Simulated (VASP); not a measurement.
Input of a VASP 6.6.1 run:

File INCAR:

```
SYSTEM = LiCl
ALGO     = Normal         ! electronic algorithm
EDIFF    = 1E-7           ! SCF threshold, eV
EDIFFG   = -0.01          ! ionic threshold
ENCUT    = 600            ! plane-wave cutoff, eV
GGA      = PE             ! functional
IBRION   = 2              ! ionic algorithm
ISIF     = 4              ! what is computed and relaxed
ISMEAR   = 0              ! smearing method
LASPH    = .True.         ! aspherical terms in the spheres
LCHARG   = .False.        ! write CHGCAR
LREAL    = .False.        ! projectors in reciprocal space
LWAVE    = .False.        ! write WAVECAR
NELM     = 80             ! most SCF steps
NSW      = 50             ! ionic steps
PREC     = Accurate       ! precision mode
SIGMA    = 0.02           ! smearing width, eV
```

The input KPOINTS:

```
k-points
0
Gamma
  4 4 6
  0 0 0
```

File POSCAR:

```
LiCl
1.0
    6.6494382533      0.0000000000      0.0000000000
    0.0000000000      6.6494382533      0.0000000000
    0.0000000000      0.0000000000      3.5283627619
Li Cl
4 4
Direct
    0.6621108273      0.6621108273      0.5000000000
    0.1621108273      0.8378891727      0.2500000000
    0.3378891727      0.3378891727      0.0000000000
    0.8378891727      0.1621108273      0.7500000000
    0.8293504099      0.8293504099      0.0000000000
    0.3293504099      0.6706495901      0.7500000000
    0.1706495901      0.1706495901      0.5000000000
    0.6706495901      0.3293504099      0.2500000000
```

Potentials or basis: VASP PAW PBE potentials, release 64 (Li_sv, Cl).

Launch:

```bash
$ cat potpaw_PBE.64/Li_sv/POTCAR potpaw_PBE.64/Cl/POTCAR > POTCAR
$ mpirun -np 1 vasp_std > vasp.out
```

Question: Predict the band gap on the k mesh.

Answer: 5.87 eV (least direct gap 5.94 eV).

Forces in eV/Å, atoms in the order of the input:
```
Li   0.000  0.000  0.000
Li   0.000  0.000  0.000
Li   0.000  0.000  0.000
Li   0.000  0.000  0.000
Cl  -0.006 -0.006  0.000
Cl  -0.006  0.006  0.000
Cl   0.006  0.006  0.000
Cl   0.006 -0.006  0.000
```

 A k mesh can miss the band edges.

Timing: the PBE cell relaxation behind this (8 atoms in its input) took 3.6 min on one MPI rank of Intel Xeon 6975P-C (Granite Rapids). The host was shared with other jobs, which can slow a run.
